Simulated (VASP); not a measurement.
# Si (Fm-3m) in VASP: settings compared

Si is run at these levels: PBEsol, r2SCAN; tasks: single point.

Everything below comes from runs of VASP 6.6.1. Logs are shortened: lines on timing, memory, paths and dates and some standing lists are left out, and cuts for length are marked.

## Step 1: The cell of the first run

It takes space group Fm-3m (No. 225, cubic). Conventional cell: a = 3.822 Å, b = 3.822 Å, c = 3.822 Å, α = 90.00°, β = 90.00°, γ = 90.00°. Within 3.6 Å of Si (site symmetry m-3m) lie 12 Si at 2.70 Å.

## Step 2: Single point, PBEsol

INCAR reads:

```
SYSTEM = Si
  PREC = Accurate
  ENCUT = 500
  EDIFF = 1E-6
  ISMEAR = 0
  SIGMA = 0.1
  LREAL = .FALSE.
  LASPH = .TRUE.
  NELM = 120
  ALGO = Normal
  ISIF = 2
  LWAVE = .FALSE.
  LCHARG = .FALSE.
  GGA = PS
  NBANDS = 8
  GGA_COMPAT = .FALSE.
```

KPOINTS reads:

```
Automatic mesh
0
G
  8 8 8
  0 0 0
```

POSCAR reads:

```
Si
1.0
    0.0000000000      1.9108305400      1.9108305400
    1.9108305400      0.0000000000      1.9108305400
    1.9108305400      1.9108305400      0.0000000000
Si
1
Direct
    0.0000000000      0.0000000000      0.0000000000
```

Potentials or basis: VASP PAW PBE potentials, release 64 (Si).

Started as:

```
> cat potpaw_PBE.64/Si/POTCAR > POTCAR
> mpirun -np 1 vasp_std > vasp.out
```

OUTCAR:

```text
SYSTEM = Si
   PREC = Accurate
   ENCUT = 500
   EDIFF = 1E-6
   ISMEAR = 0
   LREAL = .FALSE.
   LASPH = .TRUE.
   NELM = 120
   ISIF = 2
   GGA = PS

 ion  position               nearest neighbor table
   1  0.000  0.000  0.000-

  LATTYP: Found a face centered cubic cell.
 ALAT       =     3.8216610800

  Lattice vectors:

 A1 = (   0.0000000000,   1.9108305400,   1.9108305400)
 A2 = (   1.9108305400,   0.0000000000,   1.9108305400)
 A3 = (   1.9108305400,   1.9108305400,   0.0000000000)

Analysis of symmetry for initial positions (statically):
=====================================================================
 Subroutine PRICEL returns:
 Original cell was already a primitive cell.

 Routine SETGRP: Setting up the symmetry group for a
 face centered cubic supercell.

 Subroutine GETGRP returns: Found 48 space group operations
 (whereof 48 operations were pure point group operations)
 out of a pool of 48 trial point group operations.

The static configuration has the point symmetry O_h .

Analysis of symmetry for dynamics (positions and initial velocities):
=====================================================================
 Subroutine PRICEL returns:
 Original cell was already a primitive cell.

 Routine SETGRP: Setting up the symmetry group for a
 face centered cubic supercell.

 Subroutine GETGRP returns: Found 48 space group operations
 (whereof 48 operations were pure point group operations)
 out of a pool of 48 trial point group operations.

The dynamic configuration has the point symmetry O_h .

 Subroutine INISYM returns: Found 48 space group operations
 (whereof 48 operations are pure point group operations),
 and found     1 'primitive' translations

----------------------------------------------------------------------------------------

                                     Primitive cell

  volume of cell :      13.9539

  direct lattice vectors                    reciprocal lattice vectors
     0.000000000  1.910830540  1.910830540    -0.261666322  0.261666322  0.261666322
     1.910830540  0.000000000  1.910830540     0.261666322 -0.261666322  0.261666322
     1.910830540  1.910830540  0.000000000     0.261666322  0.261666322 -0.261666322

  length of vectors
     2.702322465  2.702322465  2.702322465     0.453219365  0.453219365  0.453219365

  position of ions in fractional coordinates (direct lattice)
     0.000000000  0.000000000  0.000000000

  ion indices of the primitive-cell ions
   primitive index   ion index
                 1           1

----------------------------------------------------------------------------------------

 KPOINTS: Automatic mesh

Automatic generation of k-mesh.
 Grid dimensions read from file:
 generate k-points for:    8    8    8

 Generating k-lattice:

  Cartesian coordinates                     Fractional coordinates (reciprocal lattice)
    -0.032708290  0.032708290  0.032708290     0.125000000  0.000000000  0.000000000
     0.032708290 -0.032708290  0.032708290     0.000000000  0.125000000  0.000000000
     0.032708290  0.032708290 -0.032708290     0.000000000  0.000000000  0.125000000

  Length of vectors
     0.056652421  0.056652421  0.056652421

  Shift w.r.t. Gamma in fractional coordinates (k-lattice)
     0.000000000  0.000000000  0.000000000

 Subroutine IBZKPT returns following result:
 ===========================================

 Found     29 irreducible k-points:

 Following reciprocal coordinates:
            Coordinates               Weight
  0.000000  0.000000  0.000000      1.000000
  0.125000  0.000000  0.000000      8.000000
  0.250000  0.000000  0.000000      8.000000
  0.375000  0.000000  0.000000      8.000000
  0.500000  0.000000  0.000000      4.000000
  0.125000  0.125000  0.000000      6.000000
[... 16 lines left out ...]
  0.500000  0.250000  0.125000     48.000000
 -0.375000  0.250000  0.125000     24.000000
 [... further k-points ...]
   k-points           NKPTS =     29   k-points in BZ     NKDIM =     29   number of bands    NBANDS=      8
   number of dos      NEDOS =    301   number of ions     NIONS =      1
   total plane-waves  NPLWV =   8000
   dimension x,y,z NGX =    20 NGY =   20 NGZ =   20
   dimension x,y,z NGXF=    40 NGYF=   40 NGZF=   40
   ions per type =               1
   NGX,Y,Z   is equivalent  to a cutoff of  12.30, 12.30, 12.30 a.u.
   NGXF,Y,Z  is equivalent  to a cutoff of  24.61, 24.61, 24.61 a.u.
 SYSTEM =  Si
   PREC   = accura    normal or accurate (medium, high low for compatibility)
   ISTART =      0    job   : 0-new  1-cont  2-samecut
   ICHARG =      2    charge: 1-file 2-atom 10-const
   ISPIN  =      1    spin polarized calculation?
   LNONCOLLINEAR =      F non collinear calculations
   LSORBIT =      F    spin-orbit coupling
   LASPH  =      T    aspherical Exc in radial PAW
   ENCUT  =  500.0 eV  36.75 Ry    6.06 a.u.   4.93  4.93  4.93*2*pi/ulx,y,z
   NELM   =    120;   NELMIN=  2; NELMDL= -5     # of ELM steps
   EDIFF  = 0.1E-05   stopping-criterion for ELM
   LREAL  =      F    real-space projection
[... 7 lines left out ...]
   TEBEG  =    0.0;   TEEND  =   0.0 temperature during run
   PSTRESS=    0.0 pullay stress
   NELECT =       4.0000    total number of electrons
   NUPDOWN=      -1.0000    fix difference up-down
   EMIN   =  10.00;   EMAX   =-10.00  energy-range for DOS
   EFERMI =   0.00;   METHOD = LEGACY
   ISMEAR =     0;   SIGMA  =   0.10  broadening in eV -4-tet -1-fermi 0-gaus
   EFERMI_NEDOS =   21; number of points for ismear=-14 and -15
   IALGO  =     38    algorithm
   IMIX   =      4    mixing-type and parameters
     AMIX     =   0.40;   BMIX     =  1.00
     AMIX_MAG =   1.60;   BMIX_MAG =  1.00
  volume/ion in A,a.u.               =      13.95        94.17
  Fermi-wavevector in a.u.,A,eV,Ry     =   1.079434  2.039834 15.853198  1.165177
  Thomas-Fermi vector in A             =   2.215399
   LORBIT       =      0    0 simple, 1 ext, 2 COOP (PROOUT), +10 PAW based schemes
   GGA     = PS    functional components
   LHFCALC =     F    Hartree Fock is set to
   AEXX    =    0.0000 exact exchange contribution
   IVDW    =     0    specifies the selected vdW correction
   LEPSILON=     F    determine dielectric tensor
   LRPA    =     F    only Hartree local field effects (RPA)
 non-spin polarized calculation
 Gauss-broadening in eV      SIGMA  =   0.10
  energy-cutoff  :      500.00
  volume of cell :       13.95
 maximum number of plane-waves:       363
   NGX =  9   NGY =  9   NGZ =  9

 number of electron       4.0000000 magnetization

 Free energy of the ion-electron system (eV)
  ---------------------------------------------------
  ext. energy  EPLUGINS =         0.00000000
  ---------------------------------------------------
  free energy    TOTEN  =        -5.30894417 eV

  energy without entropy =       -5.30364819  energy(sigma->0) =       -5.30629618

 E-fermi :  10.7460     XC(G=0): -11.3930

 val. band max:       10.6300185118   @ k =  -0.2500   0.1250   0.0000
 cond. band min:      10.7659665633   @ k =  -0.3750   0.2500   0.0000
 fundamental gap:      0.1359480515
 Fermi energy:        10.7460105489

 k-point     1 :       0.0000    0.0000    0.0000
  band No.  band energies     occupation
      1      -4.1867      2.00000
      2      22.1751      0.00000
      3      22.1751      0.00000
      4      22.1751      0.00000
      5      22.6760      0.00000
      6      22.6760      0.00000
      7      22.6760      0.00000
      8      28.0925      0.00000

 k-point     2 :       0.1250    0.0000    0.0000
  band No.  band energies     occupation
      1      -3.7207      2.00000
      2      17.2879      0.00000
      3      20.6838      0.00000
      4      20.6838      0.00000
      5      24.1774      0.00000
      6      24.6479      0.00000
      7      24.6479      0.00000
      8      28.1066      0.00000

 k-point     3 :       0.2500    0.0000    0.0000
  band No.  band energies     occupation
      1      -2.3293      2.00000
      2      11.9345      0.00000
      3      19.7047      0.00000
      4      19.7047      0.00000
      5      24.0420      0.00000
      6      24.2934      0.00000
      7      24.2934      0.00000
      8      29.0283      0.00000

 k-point     4 :       0.3750    0.0000    0.0000
  band No.  band energies     occupation
      1      -0.0337      2.00000
      2       7.1703      2.00000
      3      19.4199      0.00000
      4      19.4199      0.00000
      5      22.4060      0.00000
      6      22.4060      0.00000
      7      24.0877      0.00000
      8      27.5501      0.00000

 k-point     5 :       0.5000    0.0000    0.0000
  band No.  band energies     occupation
      1       2.8968      2.00000
      2       3.4076      2.00000
      3      19.4951      0.00000
      4      19.4951      0.00000
      5      21.5559      0.00000
      6      21.5559      0.00000
      7      24.3087      0.00000
      8      26.5631      0.00000

 k-point     6 :       0.1250    0.1250    0.0000
  band No.  band energies     occupation
      1      -3.5655      2.00000
      2      18.7433      0.00000
      3      18.7433      0.00000
      4      20.2497      0.00000
      5      20.8691      0.00000
      6      24.9676      0.00000
      7      26.8697      0.00000
      8      26.8697      0.00000

 k-point     7 :       0.2500    0.1250    0.0000
  band No.  band energies     occupation
      1      -2.4831      2.00000
      2      14.0083      0.00000
      3      17.5363      0.00000
      4      19.3270      0.00000
      5      20.9645      0.00000
      6      23.6922      0.00000
      7      27.7541      0.00000
      8      27.7924      0.00000

 k-point     8 :       0.3750    0.1250    0.0000
  band No.  band energies     occupation
      1      -0.4893      2.00000
      2       9.0586      2.00000
      3      17.1217      0.00000
      4      17.8173      0.00000
      5      19.8728      0.00000
      6      25.9303      0.00000
      7      26.2646      0.00000
      8      28.4802      0.00000

 k-point     9 :       0.5000    0.1250    0.0000
  band No.  band energies     occupation
      1       2.3744      2.00000
      2       4.8192      2.00000
      3      16.2408      0.00000
      4      17.4953      0.00000
      5      20.1325      0.00000
      6      24.3449      0.00000
      7      26.7329      0.00000
      8      30.0602      0.00000

 k-point    10 :      -0.3750    0.1250    0.0000
  band No.  band energies     occupation
      1       1.3298      2.00000
      2       6.1384      2.00000
      3      15.3161      0.00000
      4      18.6172      0.00000
      5      21.3675      0.00000
      6      23.5246      0.00000
      7      26.2923      0.00000
      8      30.6316      0.00000
[... 78 lines left out ...]
 k-point    18 :       0.3750    0.3750    0.0000
  band No.  band energies     occupation
      1       1.3337      2.00000
      2      10.8667      0.08793
      3      14.4423      0.00000
      4      14.4423      0.00000
      5      15.5563      0.00000
      6      18.1912      0.00000
      7      34.1800      0.00000
      8      35.3310      0.00000

 k-point    19 :       0.5000    0.3750    0.0000
  band No.  band energies     occupation
      1       3.5718      2.00000
      2       8.4172      2.00000
      3      10.6186      1.92852
      4      14.3057      0.00000
      5      16.5786      0.00000
      6      20.4533      0.00000
      7      33.2642      0.00000
      8      35.3682      0.00000

 k-point    20 :      -0.3750    0.3750    0.0000
  band No.  band energies     occupation
      1       6.2364      2.00000
      2       6.5879      2.00000
      3       7.4129      2.00000
      4      14.9769      0.00000
      5      17.4635      0.00000
      6      25.1664      0.00000
      7      31.6810      0.00000
      8      32.9050      0.00000

 k-point    21 :       0.5000    0.5000    0.0000
  band No.  band energies     occupation
      1       5.0705      2.00000
      2       6.0724      2.00000
      3      13.9007      0.00000
      4      13.9007      0.00000
      5      14.9428      0.00000
      6      17.6169      0.00000
      7      35.7009      0.00000
      8      37.3528      0.00000

 k-point    22 :       0.3750    0.2500    0.1250
  band No.  band energies     occupation
      1      -1.1000      2.00000
      2      12.6181      0.00000
      3      13.5208      0.00000
      4      17.5597      0.00000
      5      21.8914      0.00000
      6      22.9989      0.00000
      7      26.7913      0.00000
      8      30.1583      0.00000

 k-point    23 :       0.5000    0.2500    0.1250
  band No.  band energies     occupation
      1       1.1820      2.00000
      2       8.3101      2.00000
      3      12.9875      0.00000
      4      15.2848      0.00000
      5      22.2162      0.00000
      6      24.4742      0.00000
      7      26.7294      0.00000
      8      30.9105      0.00000

 k-point    24 :      -0.3750    0.2500    0.1250
  band No.  band energies     occupation
      1       4.1165      2.00000
      2       4.5688      2.00000
      3      13.4347      0.00000
      4      13.9942      0.00000
      5      22.4921      0.00000
      6      23.5864      0.00000
      7      29.8284      0.00000
      8      30.6588      0.00000

 [... further k-points ...]
[... 5 lines left out ...]
  --------------------------------------------------------------------------------------
  -------------------------------------------------------------------------------------
  Total       -0.0025479     -0.0025479     -0.0025479      0.0000000     -0.0000000      0.0000000
  in kB       -0.2925527     -0.2925527     -0.2925527      0.0000000     -0.0000000      0.0000000
  external PRESSURE =      -0.2925527 kB  Pullay stress =       0.0000000 kB

 VOLUME and BASIS-vectors are now :
 -----------------------------------------------------------------------------
  energy-cutoff  :      500.00
  volume of cell :       13.95
      direct lattice vectors                 reciprocal lattice vectors
     0.000000000  1.910830540  1.910830540    -0.261666322  0.261666322  0.261666322
     1.910830540  0.000000000  1.910830540     0.261666322 -0.261666322  0.261666322
     1.910830540  1.910830540  0.000000000     0.261666322  0.261666322 -0.261666322

 POSITION                                       TOTAL-FORCE (eV/Angst)
 -----------------------------------------------------------------------------------
      0.00000      0.00000      0.00000         0.000000      0.000000     -0.000000
 -----------------------------------------------------------------------------------
    total drift:                                0.000000     -0.000000     -0.000000

  FREE ENERGIE OF THE ION-ELECTRON SYSTEM (eV)
  ---------------------------------------------------
  free  energy   TOTEN  =        -5.3089441692 eV

  energy  without entropy=       -5.3036481872  energy(sigma->0) =       -5.30629618
```

Run time: 1.8 s. Hardware: 1 thread of AMD EPYC 9R45 (Zen 5), shared host; peak memory 0.08 GiB.

Results:

```
Free energy            : -5.3089 eV
Pressure               : 0.0 GPa
Band gap on the k mesh : zero (band 2 reaches 22.18 eV, above the bottom of band 3 at 7.41 eV)
```

Caveat: the PAW data sets were made with another functional, which shifts forces and pressure a little.

## Step 3: Single point, PBEsol

This run uses another cell than the first one, of 14.14 Å³/atom, 1.013 times its volume.

INCAR reads:

```
PREC = Accurate
ENCUT = 500
EDIFF = 1E-6
ISMEAR = 0
SIGMA = 0.1
LREAL = False
LASPH = True
NELM = 120
ALGO = Normal
ISIF = 2
LWAVE = False
LCHARG = False
GGA = PS
NBANDS = 8
GGA_COMPAT = False
```

KPOINTS reads:

```
regular mesh
0
Gamma
  18 18 18
```

POSCAR reads:

```
Si
1.0
    0.0000000000      1.9193149372      1.9193149372
    1.9193149372      0.0000000000      1.9193149372
    1.9193149372      1.9193149372      0.0000000000
Si
1
Direct
    0.0000000000      0.0000000000      0.0000000000
```

Potentials or basis: VASP PAW PBE potentials, release 64 (Si).

Started as:

```
> cat potpaw_PBE.64/Si/POTCAR > POTCAR
> mpirun -np 1 vasp_std > vasp.out
```

Run time: 8.1 s. Hardware: 1 thread of AMD EPYC 9R45 (Zen 5), shared host; peak memory 0.1 GiB.

Results (log left out):

- Free energy: -5.3441 eV
- Pressure: 0.1 GPa
- Band gap on the k mesh: zero (band 2 reaches 21.84 eV, above the bottom of band 3 at 7.51 eV)

Levels at points of the mesh, in eV from the Fermi level:
| k point | band 1 | band 2 | band 3 | band 4 | band 5 | band 6 | band 7 |
| --- | --- | --- | --- | --- | --- | --- | --- |
| (0.00, 0.00, 0.00) | -14.74 | 11.34 | 11.34 | 11.34 | 11.95 | 11.95 | 11.95 |
| (0.50, 0.00, 0.00) | -7.74 | -7.18 | 8.70 | 8.70 | 10.84 | 10.84 | 13.48 |
| (0.50, 0.50, 0.00) | -5.54 | -4.59 | 3.19 | 3.19 | 4.29 | 6.86 | 24.84 |

Caveat: the PAW data sets were made with another functional, which shifts forces and pressure a little.

(Continued in part 2 of 2.)
